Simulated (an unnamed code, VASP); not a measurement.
# Two plane-wave programs on Ge

The input INCAR:

```
SYSTEM = Ge
  PREC = Accurate
  ENCUT = 520
  EDIFF = 1E-6
  ISMEAR = -1
  SIGMA = 0.05
  LREAL = .False.
  LASPH = .True.
  NELM = 100
  ALGO = Normal
  ISIF = 2
  LWAVE = .False.
  LCHARG = .False.
  GGA = PE
  NBANDS = 36
```

KPOINTS

```
regular mesh
0
Gamma
  7 7 7
  0 0 0
```

The input POSCAR:

```
Ge
1.0
    0.0000000000      2.9423375062      5.2159976292
    2.6820884705      0.0000000000      5.2159976292
    2.6820884705      2.9423375062      0.0000000000
Ge
4
Direct
    0.7264900000      0.2735100000      0.7264900000
    0.2735100000      0.7264900000      0.2735100000
    0.2181330000      0.2181330000      0.7818670000
    0.7818670000      0.7818670000      0.2181330000
```

input.yaml

```yaml
crystal:
  lattice:
    - [0.0, 2.9423375062, 5.2159976292]
    - [2.6820884705, 0.0, 5.2159976292]
    - [2.6820884705, 2.9423375062, 0.0]
  atoms:
    - { symbol: Ge, position: [0.72649, 0.27351, 0.72649] }
    - { symbol: Ge, position: [0.27351, 0.72649, 0.27351] }
    - { symbol: Ge, position: [0.218133, 0.218133, 0.781867] }
    - { symbol: Ge, position: [0.781867, 0.781867, 0.218133] }
hamiltonian:
  xc: pbe
  pseudopotentials: { kind: paw }
kpoints:
  mp_grid: { grid: [7, 7, 7] }
scf:
  occupations: { method: fermi_dirac, width: 0.05 }
output:
  forces: true
  stress: true
  eigenvalues: true
  write_density: true
  write_potential: true
  elf: true
  volumetric_format: npy
```

Alike in both runs: task single point; functional PBE; k mesh 7 × 7 × 7; occupations fermi-dirac, width 0.05 eV; no spin polarisation.

```csv
,VASP,unnamed code
version,VASP 6.6.1,unnamed code
potentials or method,"VASP PAW PBE potentials, release 64 (Ge_d)",unnamed-code PAW
plane-wave cutoff (eV),520,420
valence electrons in the cell,56,56
```

|  | VASP | unnamed code | unnamed code less VASP |
| --- | --- | --- | --- |
| gap on the k mesh at the Fermi level (eV) | none | none | - |
| pressure (GPa) | -3.5 | -3.4 | +0.09 |
| traceless stress, the component that is largest in VASP (GPa) | -0.64 | -0.65 | -0.002 |
| rms of the force components (eV/Å) | 0.022 | 0.022 | -0.0005 |

Atom by atom the forces differ by 0.001 eV/Å (rms over components). A gap of «none» marks a metal or a gap that the smearing closes.

Run times:

- unnamed code: 13 s of wall time on 2 threads of an Intel Xeon at 2.5 GHz (Skylake/Cascade Lake), started by `dft run input.yaml --threads 2 --pin off --max-ram 5120MiB --backend cpu --events-out ev --progress --plain --runs-dir out`.

Each run was timed once on a shared host, so it is rough. A time includes anything else that the run computed. The unnamed code was a development build. These times show the scale of the cost.
